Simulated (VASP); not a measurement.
A run of VASP 6.6.1:

File POSCAR:

```
BiAu2
1.0
    0.0000000000      4.0660360700      4.0660360700
    4.0660360700      0.0000000000      4.0660360700
    4.0660360700      4.0660360700      0.0000000000
Bi Au
2 4
Direct
    0.0000000000      0.0000000000      0.0000000000
    0.2500000000      0.2500000000      0.2500000000
    0.6250000000      0.6250000000      0.6250000000
    0.1250000000      0.6250000000      0.6250000000
    0.6250000000      0.6250000000      0.1250000000
    0.6250000000      0.1250000000      0.6250000000
```

File INCAR.step1:

```
SYSTEM = BiAu2
PREC = Accurate ; ENCUT = 520
ISMEAR = -1 ; SIGMA = 0.1
LREAL = .False. ; LASPH = .True.
NELM = 80 ; NBANDS = 46
GGA = PE ; ALGO = Normal
EDIFF = 1E-4 ; LWAVE = .True.
LCHARG = .False.
```

File INCAR.step2:

```
SYSTEM = BiAu2
PREC = Accurate ; ENCUT = 520
EDIFF = 1E-7 ; ISMEAR = -1
SIGMA = 0.1 ; LREAL = .False.
LASPH = .True. ; NELM = 80
ALGO = Normal ; ISIF = 2
LWAVE = .False. ; LCHARG = .False.
METAGGA = R2SCAN ; LMIXTAU = .True.
NBANDS = 46 ; ISTART = 1
```

The input KPOINTS:

```
regular mesh
0
Gamma
  7 7 7
  0 0 0
```

Potentials or basis: VASP PAW PBE potentials, release 64 (Bi_d, Au).

Run with:

```sh
$ cat potpaw_PBE.64/Bi_d/POTCAR potpaw_PBE.64/Au/POTCAR > POTCAR
$ cp INCAR.step1 INCAR
$ mpirun -np 1 vasp_std > vasp.out
$ cp INCAR.step2 INCAR
$ mpirun -np 1 vasp_std > vasp.out
```

Hardware: 1 thread of Intel(R) Xeon(R) Platinum 8559C (Emerald Rapids) (shared host).

Problem. How long does it take, and how much memory?

Solution. Wall time 10 min on 1 thread of Intel(R) Xeon(R) Platinum 8559C (Emerald Rapids) (shared host), peak memory 0.41 GiB. Counts: k points 20.
